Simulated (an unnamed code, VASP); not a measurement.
# Al4Ni: VASP beside the unnamed code

```
Al Ni
1.0
     4.07084    0.00000    0.00000
     0.00000    4.07084    0.00000
     0.00000    0.00000    9.51310
Al Ni
8 2
Direct
  0.00000 0.00000 0.00000
  0.50000 0.50000 0.00000
  0.00000 0.50000 0.50147
  0.50000 0.00000 0.49853
  0.00000 0.00000 0.29054
  0.50000 0.50000 0.29054
  0.50000 0.50000 0.70946
  0.00000 0.00000 0.70946
  0.00000 0.50000 0.15037
  0.50000 0.00000 0.84963
```

Alike in both runs: functional PBE; k mesh 8 × 8 × 4; occupations gaussian, width 0.1 eV; no spin polarisation.

The unnamed code relaxed the structure, and its values are those at the end. VASP's run is a single point on that final structure, the one shown.

```csv
,VASP,unnamed code
version,VASP 6.6.1,unnamed code
potentials or method,"VASP PAW PBE potentials, release 64 (Al, Ni)","scalar-relativistic, plane waves, PAW"
plane-wave cutoff (eV),520,420
valence electrons in the cell,44,60
```

|  | VASP | unnamed code | unnamed code less VASP |
| --- | --- | --- | --- |
| gap on the k mesh at the Fermi level (eV) | none | none | - |
| pressure (GPa) | 0.0 | 0.0 | +0.03 |
| rms of the force components (eV/Å) | 0.007 | 0.000 | -0.0070 |

A gap of «none» marks a metal or a gap that the smearing closes. VASP's potentials hold 44 valence electrons a cell and the unnamed code's 60, so a difference there can come from the potentials and not from the codes.

How long it took:

- unnamed code: 16 s of wall time on 3 threads of an Intel Xeon Platinum 8375C (Ice Lake), started by `dft run input.yaml --threads 3 --pin off --max-ram 7680MiB --backend cpu --events-out ev --progress --plain --runs-dir out`.

Each run was timed once on a shared host, so it is rough. The unnamed code's time covers its whole relaxation, of 3 steps. The unnamed code was a development build.
